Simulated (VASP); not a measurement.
# BeTe5 (P6/mmm) in VASP: single point with PBE

Aim: the single point of BeTe5 with PBE.

Program: VASP 6.6.1. These are calculated values, not measurements. Logs are shortened: lines on timing, memory, paths and dates and some standing lists are left out, and cuts for length are marked.

## Step 1: The cell of the first run

The structure is hexagonal, space group P6/mmm (No. 191). The conventional cell has a = 6.514 Å, b = 6.514 Å, c = 5.279 Å, α = 90.00°, β = 90.00°, γ = 120.00°. Be (site symmetry 6/mmm) has 18 Te at 3.76 to 4.19 Å within 4.9 Å. Within 4.3 Å of Te (site symmetry mmm) lie 8 Te at 3.24 to 3.26 Å and 4 Be at 4.19 Å. Te (site symmetry -6m2) has 9 Te at 3.24 to 3.76 Å and 3 Be at 3.76 Å within 4.3 Å.

The cell was generated, and may not be a known phase.

## Step 2: Single point, PBE

INCAR reads:

```
SYSTEM = BeTe5
ALGO = Normal
EDIFF = 1E-6
ENCUT = 600
GGA = PE
GGA_COMPAT = .FALSE.
ISIF = 2
ISMEAR = 0
LASPH = .TRUE.
LCHARG = .FALSE.
LREAL = .FALSE.
LWAVE = .FALSE.
NBANDS = 25
NELM = 120
PREC = Accurate
SIGMA = 0.1
```

KPOINTS reads:

```
k-points
0
G
  3 3 4
  0 0 0
```

POSCAR reads:

```
BeTe5
1.0
    6.5143821200      0.0000000000      0.0000000000
   -3.2571910600      5.6416204100      0.0000000000
    0.0000000000      0.0000000000      5.2791253700
Be Te
1 5
Direct
    0.0000000000      0.0000000000      0.0000000000
    0.5000000000      0.0000000000      0.5000000000
    0.5000000000      0.5000000000      0.5000000000
    0.0000000000      0.5000000000      0.5000000000
    0.3333333300      0.6666666700      0.0000000000
    0.6666666700      0.3333333300      0.0000000000
```

Potentials or basis: VASP PAW PBE potentials, release 64 (Be, Te).

Command:

```bash
cat potpaw_PBE.64/Be/POTCAR potpaw_PBE.64/Te/POTCAR > POTCAR
mpirun -np 1 vasp_std > vasp.out
```

OUTCAR:

```text
SYSTEM = BeTe5
   EDIFF = 1E-6
   ENCUT = 600
   GGA = PE
   ISIF = 2
   ISMEAR = 0
   LASPH = .TRUE.
   LREAL = .FALSE.
   NELM = 120
   PREC = Accurate

 ion  position               nearest neighbor table
   1  0.000  0.000  0.000-
   2  0.500  0.000  0.500-   5 3.24   6 3.24   5 3.24   6 3.24   3 3.26   4 3.26   3 3.26   4 3.26

   3  0.500  0.500  0.500-   5 3.24   6 3.24   5 3.24   6 3.24   4 3.26   4 3.26   2 3.26   2 3.26

   4  0.000  0.500  0.500-   5 3.24   6 3.24   5 3.24   6 3.24   3 3.26   3 3.26   2 3.26   2 3.26

   5  0.333  0.667  0.000-   4 3.24   4 3.24   2 3.24   2 3.24   3 3.24   3 3.24
   6  0.667  0.333  0.000-   4 3.24   4 3.24   2 3.24   2 3.24   3 3.24   3 3.24

  LATTYP: Found a hexagonal cell.
 ALAT       =     6.5143821200
 C/A-ratio  =     0.8103800595

  Lattice vectors:

 A1 = (   6.5143821200,   0.0000000000,   0.0000000000)
 A2 = (  -3.2571910600,   5.6416204100,   0.0000000000)
 A3 = (   0.0000000000,   0.0000000000,   5.2791253700)

Analysis of symmetry for initial positions (statically):
=====================================================================
 Subroutine PRICEL returns:
 Original cell was already a primitive cell.

 Routine SETGRP: Setting up the symmetry group for a
 hexagonal supercell.

 Subroutine GETGRP returns: Found 24 space group operations
 (whereof 24 operations were pure point group operations)
 out of a pool of 24 trial point group operations.

The static configuration has the point symmetry D_6h.

Analysis of symmetry for dynamics (positions and initial velocities):
=====================================================================
 Subroutine PRICEL returns:
 Original cell was already a primitive cell.

 Routine SETGRP: Setting up the symmetry group for a
 hexagonal supercell.

 Subroutine GETGRP returns: Found 24 space group operations
 (whereof 24 operations were pure point group operations)
 out of a pool of 24 trial point group operations.

The dynamic configuration has the point symmetry D_6h.

 Subroutine INISYM returns: Found 24 space group operations
 (whereof 24 operations are pure point group operations),
 and found     1 'primitive' translations

----------------------------------------------------------------------------------------

                                     Primitive cell

  volume of cell :     194.0167

  direct lattice vectors                    reciprocal lattice vectors
     6.514382120  0.000000000  0.000000000     0.153506500  0.088627019  0.000000000
    -3.257191060  5.641620410  0.000000000     0.000000000  0.177254038  0.000000000
     0.000000000  0.000000000  5.279125370     0.000000000  0.000000000  0.189425318

  length of vectors
     6.514382120  6.514382124  5.279125370     0.177254038  0.177254038  0.189425318

  position of ions in fractional coordinates (direct lattice)
     0.000000000  0.000000000  0.000000000
     0.500000000  0.000000000  0.500000000
     0.500000000  0.500000000  0.500000000
     0.000000000  0.500000000  0.500000000
     0.333333330  0.666666670  0.000000000
     0.666666670  0.333333330  0.000000000

  ion indices of the primitive-cell ions
   primitive index   ion index
                 1           1
                 2           2
                 3           3
                 4           4
                 5           5
                 6           6

----------------------------------------------------------------------------------------

 KPOINTS: k-points

Automatic generation of k-mesh.
 Grid dimensions read from file:
 generate k-points for:    3    3    4

 Generating k-lattice:

  Cartesian coordinates                     Fractional coordinates (reciprocal lattice)
     0.051168833  0.029542340  0.000000000     0.333333333  0.000000000  0.000000000
     0.000000000  0.059084679  0.000000000     0.000000000  0.333333333  0.000000000
     0.000000000  0.000000000  0.047356329     0.000000000  0.000000000  0.250000000

  Length of vectors
     0.059084679  0.059084679  0.047356329

  Shift w.r.t. Gamma in fractional coordinates (k-lattice)
     0.000000000  0.000000000  0.000000000

 Subroutine IBZKPT returns following result:
 ===========================================

 Found      9 irreducible k-points:

 Following reciprocal coordinates:
            Coordinates               Weight
  0.000000  0.000000  0.000000      1.000000
  0.333333  0.000000  0.000000      6.000000
  0.333333  0.333333  0.000000      2.000000
  0.000000  0.000000  0.250000      2.000000
  0.333333  0.000000  0.250000     12.000000
  0.333333  0.333333  0.250000      4.000000
  0.000000  0.000000  0.500000      1.000000
  0.333333  0.000000  0.500000      6.000000
  0.333333  0.333333  0.500000      2.000000
   k-points           NKPTS =      9   k-points in BZ     NKDIM =      9   number of bands    NBANDS=     25
   number of dos      NEDOS =    301   number of ions     NIONS =      6
   total plane-waves  NPLWV = 122472
   dimension x,y,z NGX =    54 NGY =   54 NGZ =   42
   dimension x,y,z NGXF=   108 NGYF=  108 NGZF=   84
   ions per type =               1   5
   NGX,Y,Z   is equivalent  to a cutoff of  13.78, 13.78, 13.23 a.u.
   NGXF,Y,Z  is equivalent  to a cutoff of  27.56, 27.56, 26.45 a.u.
 SYSTEM =  BeTe5
   PREC   = accura    normal or accurate (medium, high low for compatibility)
   ISTART =      0    job   : 0-new  1-cont  2-samecut
   ICHARG =      2    charge: 1-file 2-atom 10-const
   ISPIN  =      1    spin polarized calculation?
   LNONCOLLINEAR =      F non collinear calculations
   LSORBIT =      F    spin-orbit coupling
   LASPH  =      T    aspherical Exc in radial PAW
   ENCUT  =  600.0 eV  44.10 Ry    6.64 a.u.  13.01 13.01 10.54*2*pi/ulx,y,z
   NELM   =    120;   NELMIN=  2; NELMDL= -5     # of ELM steps
   EDIFF  = 0.1E-05   stopping-criterion for ELM
   LREAL  =      F    real-space projection
   EDIFFG = 0.1E-04   stopping-criterion for IOM
   NSW    =      0    number of steps for IOM
   IBRION =     -1    ionic relax: 0-MD 1-quasi-New 2-CG
   NFREE  =      0    steps in history (QN), initial steepest desc. (CG)
   ISIF   =      2    stress and relaxation
   ISYM   =      2    0-nonsym 1-usesym 2-fastsym
   POTIM  = 0.5000    time-step for ionic-motion
   TEBEG  =    0.0;   TEEND  =   0.0 temperature during run
   PSTRESS=    0.0 pullay stress
   NELECT =      32.0000    total number of electrons
   NUPDOWN=      -1.0000    fix difference up-down
   EMIN   =  10.00;   EMAX   =-10.00  energy-range for DOS
   EFERMI =   0.00;   METHOD = LEGACY
   ISMEAR =     0;   SIGMA  =   0.10  broadening in eV -4-tet -1-fermi 0-gaus
   EFERMI_NEDOS =   21; number of points for ismear=-14 and -15
   IALGO  =     38    algorithm
   IMIX   =      4    mixing-type and parameters
     AMIX     =   0.40;   BMIX     =  1.00
     AMIX_MAG =   1.60;   BMIX_MAG =  1.00
  volume/ion in A,a.u.               =      32.34       218.21
  Fermi-wavevector in a.u.,A,eV,Ry     =   0.897798  1.696592 10.966849  0.806041
  Thomas-Fermi vector in A             =   2.020427
   LORBIT       =      0    0 simple, 1 ext, 2 COOP (PROOUT), +10 PAW based schemes
   GGA     = PE    functional components
   LHFCALC =     F    Hartree Fock is set to
   AEXX    =    0.0000 exact exchange contribution
   IVDW    =     0    specifies the selected vdW correction
   LEPSILON=     F    determine dielectric tensor
   LRPA    =     F    only Hartree local field effects (RPA)
 non-spin polarized calculation
 Gauss-broadening in eV      SIGMA  =   0.10
  energy-cutoff  :      600.00
  volume of cell :      194.02
 maximum number of plane-waves:      6513
 NGX is ok and might be reduce to    54

 number of electron      32.0000004 magnetization

 Free energy of the ion-electron system (eV)
  ---------------------------------------------------
  ext. energy  EPLUGINS =         0.00000000
  ---------------------------------------------------
  free energy    TOTEN  =       -14.54126184 eV

  energy without entropy =      -14.51630507  energy(sigma->0) =      -14.52878345

 E-fermi :   5.1146     XC(G=0):  -8.8620

 val. band max:        5.1020422565   @ k =   0.3333   0.0000   0.0000
 cond. band min:       5.1931711748   @ k =   0.3333   0.3333   0.5000
 fundamental gap:      0.0911289183
 Fermi energy:         5.1145604832

 k-point     1 :       0.0000    0.0000    0.0000
  band No.  band energies     occupation
      1      -8.4793      2.00000
      2      -5.7549      2.00000
      3      -5.2500      2.00000
      4      -5.2500      2.00000
      5      -4.7388      2.00000
      6      -0.5637      2.00000
[... 17 lines left out ...]
     24       9.2343      0.00000
     25       9.6709      0.00000

 k-point     2 :       0.3333    0.0000    0.0000
  band No.  band energies     occupation
      1      -8.1495      2.00000
      2      -6.8780      2.00000
      3      -5.3044      2.00000
      4      -4.6296      2.00000
      5      -4.6049      2.00000
      6      -0.2043      2.00000
[... 17 lines left out ...]
     24       8.6311      0.00000
     25      10.8178      0.00000

 k-point     3 :       0.3333    0.3333    0.0000
  band No.  band energies     occupation
      1      -7.6121      2.00000
      2      -7.6121      2.00000
      3      -5.3706      2.00000
      4      -4.5172      2.00000
      5      -4.5172      2.00000
      6       0.3870      2.00000
[... 17 lines left out ...]
     24       7.9875      0.00000
     25      11.4435      0.00000

 k-point     4 :       0.0000    0.0000    0.2500
  band No.  band energies     occupation
      1      -8.1936      2.00000
      2      -5.6906      2.00000
      3      -5.6054      2.00000
      4      -5.1759      2.00000
      5      -5.1758      2.00000
      6      -0.8941      2.00000
[... 17 lines left out ...]
     24       8.8004      0.00000
     25      10.4874      0.00000

 k-point     5 :       0.3333    0.0000    0.2500
  band No.  band energies     occupation
      1      -7.8633      2.00000
      2      -6.6117      2.00000
      3      -5.4887      2.00000
      4      -5.2280      2.00000
      5      -4.9976      2.00000
      6      -0.3535      2.00000
[... 17 lines left out ...]
     24       8.2640      0.00000
     25      10.7001      0.00000

 k-point     6 :       0.3333    0.3333    0.2500
  band No.  band energies     occupation
      1      -7.3287      2.00000
      2      -7.3287      2.00000
      3      -5.2910      2.00000
      4      -5.2120      2.00000
      5      -5.2120      2.00000
      6       0.4931      2.00000
[... 17 lines left out ...]
     24       8.0875      0.00000
     25      11.0281      0.00000

 k-point     7 :       0.0000    0.0000    0.5000
  band No.  band energies     occupation
      1      -7.6529      2.00000
      2      -6.6927      2.00000
      3      -5.4280      2.00000
      4      -5.0963      2.00000
      5      -5.0963      2.00000
      6      -1.6528      2.00000
[... 17 lines left out ...]
     24       8.2669      0.00000
     25      11.2678      0.00000

 k-point     8 :       0.3333    0.0000    0.5000
  band No.  band energies     occupation
      1      -7.3030      2.00000
      2      -6.4714      2.00000
      3      -5.9890      2.00000
      4      -5.7561      2.00000
      5      -5.1459      2.00000
      6      -0.4034      2.00000
[... 17 lines left out ...]
     24       8.2556      0.00000
     25      11.1869      0.00000

 k-point     9 :       0.3333    0.3333    0.5000
  band No.  band energies     occupation
      1      -6.7360      2.00000
      2      -6.7360      2.00000
      3      -6.1386      2.00000
      4      -6.1386      2.00000
      5      -5.2051      2.00000
      6       0.1965      2.00000
[... 17 lines left out ...]
     24       8.0749      0.00000
     25      10.9376      0.00000

------------------------ aborting loop because EDIFF is reached ----------------------------------------

  FORCE on cell =-STRESS in cart. coord.  units (eV):
  Direction    XX          YY          ZZ          XY          YZ          ZX
  --------------------------------------------------------------------------------------
  -------------------------------------------------------------------------------------
  Total        1.8743720      1.8743720     -4.0445063      0.0000000     -0.0000000      0.0000000
  in kB       15.4784438     15.4784438    -33.3992740      0.0000000     -0.0000000      0.0000000
  external PRESSURE =      -0.8141288 kB  Pullay stress =       0.0000000 kB

 VOLUME and BASIS-vectors are now :
 -----------------------------------------------------------------------------
  energy-cutoff  :      600.00
  volume of cell :      194.02
      direct lattice vectors                 reciprocal lattice vectors
     6.514382120  0.000000000  0.000000000     0.153506500  0.088627019  0.000000000
    -3.257191060  5.641620410  0.000000000     0.000000000  0.177254038  0.000000000
     0.000000000  0.000000000  5.279125370     0.000000000  0.000000000  0.189425318

 POSITION                                       TOTAL-FORCE (eV/Angst)
 -----------------------------------------------------------------------------------
      0.00000      0.00000      0.00000         0.000000      0.000000      0.000000
      3.25719      0.00000      2.63956         0.000000      0.000000      0.000000
      1.62860      2.82081      2.63956         0.000000      0.000000      0.000000
     -1.62860      2.82081      2.63956         0.000000      0.000000      0.000000
     -0.00000      3.76108      0.00000        -0.000000     -0.000000      0.000000
      3.25719      1.88054      0.00000         0.000000      0.000000      0.000000
 -----------------------------------------------------------------------------------
    total drift:                                0.000000      0.000000      0.000000

  FREE ENERGIE OF THE ION-ELECTRON SYSTEM (eV)
  ---------------------------------------------------
  free  energy   TOTEN  =       -14.5412618363 eV

  energy  without entropy=      -14.5163050683  energy(sigma->0) =      -14.52878345
```

Wall time 70 s (1 thread of Intel Xeon 8481C, shared host); peak memory 0.34 GiB.

Results:

| Item | Value |
| --- | --- |
| Free energy | -14.5413 eV |
| Pressure | -0.1 GPa |
| Band gap on the k mesh | zero (bands 16 and 17 overlap by 1.69 eV) |

Levels at points of the mesh, in eV from the Fermi level:
```
           k point  band 13  band 14  band 15  band 16  band 17  band 18  band 19  band 20
(0.00, 0.00, 0.00)    -1.69    -1.69    -1.59    -0.24    -0.24     1.54     1.69     1.69
(0.00, 0.00, 0.50)    -1.59    -0.96    -0.69     1.19     1.35     1.61     2.05     2.05
```

Caveat: the k points lie up to 0.37 Å⁻¹ apart, too coarse for converged energies and pressures of a metal; spin-orbit coupling is left out, which moves the levels of the heavy elements.

The gap in the log of VASP goes by the Fermi energy; the results here count the filled bands.